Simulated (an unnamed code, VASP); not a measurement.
Si3N: VASP beside the unnamed code

```xyz
8
Lattice="3.8155 0.0000 0.0000 -1.9078 3.3043 0.0000 0.0000 0.0000 25.7914" Properties=species:S:1:pos:R:3 pbc="T T T"
Si    1.9078    1.1014    4.0000
Si    0.0000    2.2029    4.7967
Si    0.0000    2.2029    7.1565
Si    1.9078    1.1014    7.9186
Si    1.9078    1.1014   10.3097
Si    0.0000    2.2029   10.9914
N    -0.9539    3.8551   14.0914
N    -0.9539    3.8551   15.1914
```

Alike in both runs: task single point; functional PBE; dispersion D3(BJ); k mesh 9 × 9 × 1; occupations gaussian, width 0.05 eV; no spin polarisation.

```csv
,VASP,unnamed code
version,VASP 6.6.1,unnamed code
potentials or method,"VASP PAW PBE potentials, release 64 (Si, N_h)","scalar-relativistic, plane waves, PAW"
plane-wave cutoff (eV),1000,420
valence electrons in the cell,34,34
```

The unnamed code gave:

```
gap on the k mesh at the Fermi level (eV)  : none
rms of the force components (eV/Å)         : 0.201
work function, face that differs most (eV) : 4.77
```

**Question.** Which values does VASP return?

**Answer.** gap on the k mesh at the Fermi level (eV): none; rms of the force components (eV/Å): 0.216; work function, face that differs most (eV): 4.77.

Atom by atom the forces differ by 0.023 eV/Å (rms over components). A gap of «none» marks a metal or a gap that the smearing closes.

Run times:

|  | VASP | unnamed code |
| --- | --- | --- |
| wall time | not given | 23 s |
| run on | 1 core | 1 thread |
| processor | Intel Xeon Platinum 8175M (Skylake/Cascade Lake) | Arm Neoverse V2 |
| launch command | `mpirun -np 1 vasp_std > vasp.out` | `dft run input.yaml --threads 1 --pin off --max-ram 3072MiB --backend cpu --events-out ev --progress --plain --runs-dir out` |

Each run was timed once on a shared host, so it is rough. A time includes anything else that the run computed. The unnamed code was a development build. These times show the scale of the cost.
